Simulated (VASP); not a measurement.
## NiO: single point with PBE

**What was measured.**

“Local correlations, non-local screening, multiplets, and band formation in NiO”, 2012, arxiv:1210.6675 quotes, for a bulk crystal of NiO: band gap 4.3 eV.

Crystal: NiO.

```
Ni O
1.0
     0.00000    2.09131    2.09131
     2.09131    0.00000    2.09131
     2.09131    2.09131    0.00000
Ni O
1 1
Direct
  0.00000 0.00000 0.00000
  0.50000 0.50000 0.50000
```

* Program: VASP 6.6.1
* Task: single point
* Functional: PBE
* Potentials or basis: VASP PAW PBE potentials, release 64 (Ni, O)
* Cutoff: 520 eV
* k mesh: 11 × 11 × 11
* Occupations: fermi-dirac, width 0.05 eV
* Spin: no spin polarisation
* Dipole correction: no
* Further INCAR settings: ALGO = Normal; EDIFF = 1e-06; NBANDS = 15

| Property | Result |
| --- | --- |
| Pressure | -2.9 GPa |
| Band gap on the k mesh | zero (band 8 reaches 9.04 eV, above the bottom of band 9 at 6.28 eV) |

Levels at points of the mesh, in eV from the Fermi level:
```csv
k point,band 6,band 7,band 8,band 9,band 10,band 11
"(0.00, 0.00, 0.00)",-1.85,-1.85,-1.53,-1.53,1.62,17.84
```

It took 40 s on 1 thread of AMD EPYC 7R13, with other jobs on the host, peak memory 0.12 GiB.

A measured gap of NiO is 4.3 eV (quoted in “Local correlations, non-local screening, multiplets, and band formation in NiO”, 2012, arxiv:1210.6675); the calculated 0.00 eV misses it by -4.30 eV. So large a miss can be the level of theory's own, or it may mean another phase, state or a wrong row. The value is that of PBE on a finite k mesh, which can miss the band edges, without temperature or zero-point motion. Semilocal functionals fall short of measured gaps as a rule.

Caveat: the run has no spin polarisation; semilocal functionals often make such compounds metallic where correlation or magnetic order opens a gap, which also shifts bond lengths. Spin polarisation is off, so any magnetic state and its effect on volume and gap are missing.
